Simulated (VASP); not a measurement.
# AlH3 (Immm) in VASP: relaxation of cell and atoms with PBE

Aim: the relaxation of cell and atoms of AlH3 with PBE.

Program: VASP 6.6.1. These are calculated values, not measurements. Logs are shortened: lines on timing, memory, paths and dates and some standing lists are left out, and cuts for length are marked.

### 1 The cell of the first run

It takes space group Immm (No. 71, orthorhombic). The conventional cell has a = 2.608 Å, b = 5.618 Å, c = 5.832 Å, α = 90.00°, β = 90.00°, γ = 90.00°. Al (site symmetry mmm) has 2 H at 1.83 Å within 2.4 Å. Within 1.3 Å of H (site symmetry m2m) lie 1 H at 0.98 Å. H (site symmetry mmm) has 2 H at 0.98 Å within 1.3 Å.

The cell was built from a structure type or drawn by symmetry, and may not be a known phase.

### 2 Relaxation of cell and atoms, PBE

File INCAR:

```
SYSTEM = AlH3
PREC     = Accurate       ! precision mode
ENCUT    = 500            ! plane-wave cutoff, eV
EDIFF    = 1E-7           ! SCF threshold, eV
ISMEAR   = 0              ! smearing method
SIGMA    = 0.1            ! smearing width, eV
LREAL    = .FALSE.        ! projectors in reciprocal space
LASPH    = .TRUE.         ! aspherical terms in the spheres
NELM     = 120            ! most SCF steps
ALGO     = Normal         ! electronic algorithm
ISIF     = 3              ! what is computed and relaxed
LWAVE    = .FALSE.        ! write WAVECAR
LCHARG   = .FALSE.        ! write CHGCAR
GGA      = PE             ! functional
IBRION   = 2              ! ionic algorithm
NSW      = 100            ! ionic steps
EDIFFG   = -0.01          ! ionic threshold
GGA_COMPAT= .FALSE.      
NELMIN   = 4
```

File KPOINTS:

```
Automatic mesh
0
G
  20 20 20
  0 0 0
```

File POSCAR:

```
AlH3
1.0
   -1.3039487398      2.8089003056      2.9158677370
    1.3039487398     -2.8089003056      2.9158677370
    1.3039487398      2.8089003056     -2.9158677370
Al H
1 3
Direct
    0.5000000000      0.5000000000      0.0000000000
    0.1741775417      0.5000000000      0.6741775417
    0.8258224583      0.5000000000      0.3258224583
    0.0000000000      0.5000000000      0.5000000000
```

Potentials or basis: VASP PAW PBE potentials, release 64 (Al, H).

Command:

```bash
> cat potpaw_PBE.64/Al/POTCAR potpaw_PBE.64/H/POTCAR > POTCAR
> mpirun -np 1 vasp_std > vasp.out
```

OUTCAR:

```text
SYSTEM = AlH3
   PREC = Accurate
   ENCUT = 500
   EDIFF = 1E-7
   ISMEAR = 0
   LREAL = .FALSE.
   LASPH = .TRUE.
   NELM = 120
   ISIF = 3
   GGA = PE
   IBRION = 2
   NSW = 100
   EDIFFG = -0.01
   NELMIN = 4

 ion  position               nearest neighbor table
   1  0.500  0.500  0.000-   2 1.83   3 1.83
   2  0.174  0.500  0.674-   1 1.83
   3  0.826  0.500  0.326-   1 1.83
   4  0.000  0.500  0.500-

  LATTYP: Found a body centered orthorhombic cell.
 ALAT       =     2.6078974796
 B/A-ratio  =     2.1541493311
 C/A-ratio  =     2.2361827946

  Lattice vectors:

 A1 = (  -1.3039487398,   2.8089003056,   2.9158677370)
 A2 = (   1.3039487398,  -2.8089003056,   2.9158677370)
 A3 = (   1.3039487398,   2.8089003056,  -2.9158677370)

Analysis of symmetry for initial positions (statically):
=====================================================================
 Subroutine PRICEL returns:
 Original cell was already a primitive cell.

 Routine SETGRP: Setting up the symmetry group for a
 body centered orthorhombic supercell.

 Subroutine GETGRP returns: Found  8 space group operations
 (whereof  8 operations were pure point group operations)
 out of a pool of  8 trial point group operations.

The static configuration has the point symmetry D_2h.

Analysis of symmetry for dynamics (positions and initial velocities):
=====================================================================
 Subroutine PRICEL returns:
 Original cell was already a primitive cell.

 Routine SETGRP: Setting up the symmetry group for a
 body centered orthorhombic supercell.

 Subroutine GETGRP returns: Found  8 space group operations
 (whereof  8 operations were pure point group operations)
 out of a pool of  8 trial point group operations.

The dynamic configuration has the point symmetry D_2h.

 Subroutine INISYM returns: Found  8 space group operations
 (whereof  8 operations are pure point group operations),
 and found     1 'primitive' translations

----------------------------------------------------------------------------------------

                                     Primitive cell

  volume of cell :      42.7194

[... 114 lines left out ...]
  Fermi-wavevector in a.u.,A,eV,Ry     =   0.850975  1.608110  9.852784  0.724159
  Thomas-Fermi vector in A             =   1.967036
   LORBIT       =      0    0 simple, 1 ext, 2 COOP (PROOUT), +10 PAW based schemes
   GGA     = PE    functional components
   LHFCALC =     F    Hartree Fock is set to
   AEXX    =    0.0000 exact exchange contribution
   IVDW    =     0    specifies the selected vdW correction
   LEPSILON=     F    determine dielectric tensor
   LRPA    =     F    only Hartree local field effects (RPA)
 conjugate gradient relaxation of ions
 non-spin polarized calculation
 Gauss-broadening in eV      SIGMA  =   0.10
  energy-cutoff  :      500.00
  volume of cell :       42.72
 maximum number of plane-waves:      1100
   NGX = 15   NGY = 15   NGZ = 15

--------------------------------------- Ionic step        1  -------------------------------------------

 number of electron       6.0000002 magnetization

 Free energy of the ion-electron system (eV)
  ---------------------------------------------------
  ext. energy  EPLUGINS =         0.00000000
  ---------------------------------------------------
  free energy    TOTEN  =       -11.82815191 eV

  energy without entropy =      -11.82482427  energy(sigma->0) =      -11.82648809

------------------------ aborting loop because EDIFF is reached ----------------------------------------

  FORCE on cell =-STRESS in cart. coord.  units (eV):
  Direction    XX          YY          ZZ          XY          YZ          ZX
  --------------------------------------------------------------------------------------
  -------------------------------------------------------------------------------------
  Total        0.0953601      0.0727644     -0.1417272     -0.0000000      0.0000000      0.0000000
  in kB        3.5764523      2.7290090     -5.3154397     -0.0000000      0.0000000      0.0000000
  external PRESSURE =       0.3300072 kB  Pullay stress =       0.0000000 kB
[... 95 lines left out ...]
  FREE ENERGIE OF THE ION-ELECTRON SYSTEM (eV)
  ---------------------------------------------------
  free  energy   TOTEN  =       -11.8289284687 eV

  energy  without entropy=      -11.8255872077  energy(sigma->0) =      -11.82725784

[... ionic steps 4 to 8 ...]

--------------------------------------- Ionic step        9  -------------------------------------------

 number of electron       6.0000001 magnetization

------------------------ aborting loop because EDIFF is reached ----------------------------------------
[... 71 lines left out ...]
--------------------------------------- Ionic step       11  -------------------------------------------

 number of electron       6.0000001 magnetization

 Free energy of the ion-electron system (eV)
  ---------------------------------------------------
  ext. energy  EPLUGINS =         0.00000000
  ---------------------------------------------------
  free energy    TOTEN  =       -11.83175928 eV

  energy without entropy =      -11.82840057  energy(sigma->0) =      -11.83007993

 E-fermi :   2.2442     XC(G=0):  -8.2972

 val. band max:        2.2428142639   @ k =   0.3000  -0.2500   0.2000
 cond. band min:       2.2475079979   @ k =  -0.4000   0.1000   0.0000
 fundamental gap:      0.0046937339
 Fermi energy:         2.2442085597

 k-point     1 :       0.0000    0.0000    0.0000
  band No.  band energies     occupation
      1      -8.0417      2.00000
      2      -1.2260      2.00000
      3      -1.1317      2.00000
      4       3.9817      0.00000
      5       6.1955      0.00000
      6       9.3806      0.00000
      7       9.9831      0.00000
[... 221 lines left out ...]
 k-point    24 :      -0.4000    0.0500   -0.0000
  band No.  band energies     occupation
      1      -7.0551      2.00000
      2      -4.4727      2.00000
      3       2.0521      1.99342
      4       3.4127      0.00000
      5       4.2853      0.00000
      6       7.8263      0.00000
      7      11.7391      0.00000

 [... further k-points ...]

------------------------ aborting loop because EDIFF is reached ----------------------------------------

  FORCE on cell =-STRESS in cart. coord.  units (eV):
  Direction    XX          YY          ZZ          XY          YZ          ZX
  --------------------------------------------------------------------------------------
  -------------------------------------------------------------------------------------
  Total       -0.0163087      0.0266734      0.0064021      0.0000000      0.0000000      0.0000000
  in kB       -0.6370634      1.0419411      0.2500829      0.0000000      0.0000000      0.0000000
  external PRESSURE =       0.2183202 kB  Pullay stress =       0.0000000 kB
[... 19 lines left out ...]
  FREE ENERGIE OF THE ION-ELECTRON SYSTEM (eV)
  ---------------------------------------------------
  free  energy   TOTEN  =       -11.8317592845 eV

  energy  without entropy=      -11.8284005659  energy(sigma->0) =      -11.83007993

 reached required accuracy - stopping structural energy minimisation
```

OSZICAR:

```text
N       E                     dE             d eps       ncg     rms          rms(c)
DAV:   1    -0.185965185993E+01   -0.18597E+01   -0.23675E+03 16338   0.640E+02
DAV:   2    -0.122319182256E+02   -0.10372E+02   -0.98379E+01 22848   0.634E+01
DAV:   3    -0.124988580929E+02   -0.26694E+00   -0.26452E+00 22001   0.131E+01
[... 88 lines left out ...]
DAV:   3    -0.118317647947E+02    0.32317E-03   -0.73098E-04 21728   0.155E-01    0.225E-02
DAV:   4    -0.118317590808E+02    0.57140E-05   -0.43169E-05 20594   0.451E-02    0.152E-02
DAV:   5    -0.118317594755E+02   -0.39476E-06   -0.67450E-06 21308   0.172E-02    0.676E-03
DAV:   6    -0.118317593147E+02    0.16083E-06   -0.16011E-06 20818   0.731E-03    0.187E-03
DAV:   7    -0.118317592845E+02    0.30167E-07   -0.14229E-07 12474   0.294E-03
  11 F= -.11831759E+02 E0= -.11830080E+02  d E =-.129520E-02
```

CONTCAR:

```text
AlH3
   1.00000000000000
    -1.3051654446689396    2.8241961605770620    2.7817988851967050
     1.3051654446689396   -2.8241961605770620    2.7817988851967050
     1.3051654446689396    2.8241961605770620   -2.7817988851967050
  Al              H
     1     3
Direct
     0.5000000000000000    0.5000000000000000    0.0000000000000000
     0.1745616727886334    0.5000000000000000    0.6745616727886333
     0.8254383272113667    0.5000000000000000    0.3254383272113666
     0.0000000000000000    0.5000000000000000    0.5000000000000000

  0.00000000E+00  0.00000000E+00  0.00000000E+00
  0.00000000E+00  0.00000000E+00  0.00000000E+00
  0.00000000E+00  0.00000000E+00  0.00000000E+00
  0.00000000E+00  0.00000000E+00  0.00000000E+00
```

Run time: 23 min. Hardware: 1 thread of Intel Xeon Platinum 8259CL at 2.50GHz (Skylake/Cascade Lake), shared host; peak memory 0.47 GiB.

What came out:

```
Free energy                           : -11.8318 eV
Relaxed volume                        : 10.25 Å³/atom
Relaxed cell                          : a = 4.173 Å, b = 4.173 Å, c = 4.173 Å, α = 143.55°, β = 94.83°, γ = 96.40°
Space group after relaxing (to 0.1 Å) : Immm (No. 71)
Energy gained by relaxing             : 0.9 meV/atom
Ionic steps                           : 11
Pressure after relaxing               : 0.0 GPa
Largest force after relaxing          : 0.003 eV/Å
Band gap on the k mesh                : zero (bands 3 and 4 overlap by 2.40 eV)
```

Forces in eV/Å, atoms in the order of the input:
```
Al   0.000  0.000  0.000
H    0.000 -0.003  0.000
H    0.000  0.003  0.000
H    0.000  0.000  0.000
```

Step by step:
| step | energy change (eV) | largest force (eV/Å) | pressure (GPa) | volume (Å³) |
| --- | --- | --- | --- | --- |
| 1 | 0.0000 | 0.0253 | 0.03 | 42.72 |
| 2 | -0.0004 | 0.0043 | -0.08 | 42.73 |
| 3 | -0.0008 | 0.0402 | -0.32 | 42.76 |
| 4 | -0.0011 | 0.0306 | -0.31 | 42.67 |
| 5 | -0.0019 | 0.0015 | -0.28 | 42.40 |
| 6 | -0.0023 | 0.0576 | -0.20 | 41.87 |
| 7 | -0.0023 | 0.0423 | -0.22 | 42.01 |
| 8 | -0.0027 | 0.0347 | -0.19 | 41.85 |
| 9 | -0.0034 | 0.0126 | -0.07 | 41.37 |
| 10 | -0.0031 | 0.0294 | 0.19 | 40.41 |
| 11 | -0.0036 | 0.0032 | 0.02 | 41.02 |

Final structure:
```cif
data_structure
_symmetry_space_group_name_H-M 'P 1'
_symmetry_Int_Tables_number 1
_cell_length_a 4.1735
_cell_length_b 4.1735
_cell_length_c 4.1735
_cell_angle_alpha 143.553
_cell_angle_beta 94.827
_cell_angle_gamma 96.399
_cell_volume 41.02
loop_
_atom_site_label
_atom_site_type_symbol
_atom_site_fract_x
_atom_site_fract_y
_atom_site_fract_z
_atom_site_occupancy
Al1 Al 0.50000 0.50000 0.00000 1
H1 H 0.17456 0.50000 0.67456 1
H2 H 0.82544 0.50000 0.32544 1
H3 H 0.00000 0.50000 0.50000 1
```

Levels at points of the mesh, in eV from the Fermi level:
```
           k point  band 1  band 2  band 3  band 4  band 5  band 6  band 7
(0.00, 0.00, 0.00)  -10.29   -3.47   -3.38    1.74    3.95    7.14    7.74
(0.50, 0.00, 0.00)   -9.04   -7.23    0.15    1.21    1.60    5.08   11.06
(0.00, 0.50, 0.00)   -7.40   -2.12   -1.52    0.37    3.53    4.90    6.97
(0.50, 0.50, 0.00)   -7.27   -3.44   -0.93    2.99    4.28    4.44    4.90
(0.50, 0.50, 0.50)   -8.54   -5.28   -5.14   -1.68    8.75    8.78   10.21
```
